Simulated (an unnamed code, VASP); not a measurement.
Two plane-wave programs on Zn

INCAR

```
SYSTEM = Zn
PREC = Accurate
ENCUT = 520
EDIFF = 1E-6
ISMEAR = -1
SIGMA = 0.1
LREAL = .FALSE.
LASPH = .TRUE.
NELM = 100
ALGO = Normal
ISIF = 2
LWAVE = .FALSE.
LCHARG = .FALSE.
NBANDS = 12
```

The input KPOINTS:

```
Automatic mesh
0
G
  14 14 14
  0 0 0
```

Contents of POSCAR:

```
Zn
1.0
    2.5881421856      0.0000000000      0.0000000000
    0.0000000000      2.5881421856      0.0000000000
    0.0000000000      0.0000000000      2.5881421856
Zn
1
Direct
    0.0000000000      0.0000000000      0.0000000000
```

Input for the unnamed code:

```yaml
crystal:
  lattice:
    - [2.5881421856, 0.0, 0.0]
    - [0.0, 2.5881421856, 0.0]
    - [0.0, 0.0, 2.5881421856]
  atoms:
    - { symbol: Zn, position: [0.0, 0.0, 0.0] }
hamiltonian:
  xc: lda
  pseudopotentials:
    kind: paw
    paw:
      Zn: "pseudopotentials/Zn.paw"
basis:
  ecutwfc: 420
  fft_grid_basis: typed
kpoints:
  mp_grid: { grid: [14, 14, 14], shift: [0, 0, 0] }
magnetization:
  spin_polarized: false
scf:
  occupations: { method: fermi_dirac, width: 0.1 }
  lower_state_search: "off"
output:
  stress: true
  write_density: true
  write_potential: true
  elf: true
  volumetric_format: npy
```

Alike in both runs: task single point; functional LDA; k mesh 14 × 14 × 14; occupations fermi-dirac, width 0.1 eV; no spin polarisation.

```csv
,VASP,unnamed code
version,VASP 6.6.1,unnamed code
potentials or method,"VASP PAW LDA potentials, release 64 (Zn), cutoff 520 eV","plane waves (420 eV) with PAW, scalar-relativistic"
valence electrons in the cell,12,12
```

VASP gave:

| Property | Result |
| --- | --- |
| pressure (GPa) | -3.9 |

**Question.** What did the unnamed code give for the same quantities?

**Answer.** Pressure (GPa): -4.4.

LDA's correlation is that of Perdew and Zunger in VASP and of Perdew and Wang (1992) in the unnamed code.

Run times:

|  | unnamed code | VASP |
| --- | --- | --- |
| wall time | 1 s | not given |
| run on | 2 threads | 1 core |
| processor | Intel Xeon Platinum 8375C (Ice Lake) | Intel Xeon Platinum 8488C (Sapphire Rapids) |
| launch command | not recorded | `mpirun -np 1 vasp_std > vasp.out` |

Each run was timed once on a host shared with other jobs, which can slow it. A run may also have computed things that aren't shown. The unnamed code was a development build.
